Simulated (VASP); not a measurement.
B4Rh:

```
B Rh
1.0
     3.56484    0.00000    0.00000
     0.00000    3.56484    0.00000
     0.00000    0.00000    3.56484
B Rh
4 1
Direct
  0.50000 0.00000 0.00000
  0.00000 0.50000 0.00000
  0.00000 0.00000 0.50000
  0.00000 0.00000 0.00000
  0.50000 0.50000 0.50000
```

The cell was generated, and may not be a known phase.

| Item | Value |
| --- | --- |
| Program | VASP 6.6.1 |
| Task | relaxation of cell and atoms |
| Functional | PBE |
| Potentials or basis | VASP PAW PBE potentials, release 64 (B, Rh_pv) |
| Cutoff | 500 eV |
| k mesh | 6 × 6 × 6 |
| Occupations | gaussian, width 0.1 eV |
| Spin | no spin polarisation |

At the start: pressure -10.9 GPa; volume 9.06 Å³/atom.

Q: How do energy, volume and symmetry change on relaxing?

A: Over 3 steps the energy falls by 19.8 meV/atom and the volume is 8.51 Å³/atom (-6.0 %); space group Pm-3m (No. 221, to 0.1 Å) before and after.

Step by step:
```csv
step,energy change (eV),largest force (eV/Å),pressure (GPa),volume (Å³)
1,0.0000,0.0000,-10.93,45.30
2,-0.0765,0.0000,6.14,41.37
3,-0.0989,0.0000,0.02,42.57
```

Final structure:
```cif
data_structure
_symmetry_space_group_name_H-M 'P 1'
_symmetry_Int_Tables_number 1
_cell_length_a 3.4916
_cell_length_b 3.4916
_cell_length_c 3.4916
_cell_angle_alpha 90.000
_cell_angle_beta 90.000
_cell_angle_gamma 90.000
_cell_volume 42.57
loop_
_atom_site_label
_atom_site_type_symbol
_atom_site_fract_x
_atom_site_fract_y
_atom_site_fract_z
_atom_site_occupancy
B1 B 0.50000 0.00000 0.00000 1
B2 B 0.00000 0.50000 0.00000 1
B3 B 0.00000 0.00000 0.50000 1
B4 B 0.00000 0.00000 0.00000 1
Rh1 Rh 0.50000 0.50000 0.50000 1
```

Caveat: an odd number of electrons without spin polarisation forces a metal; a magnetic or distorted state may lie lower.

Time and hardware: the PBE cell relaxation behind this (5 atoms in its input) needed 77 s of wall time on one MPI rank of Intel Xeon 8259CL. Launch command: `mpirun -np 1 vasp_std > vasp.out`. The host was shared with other jobs.
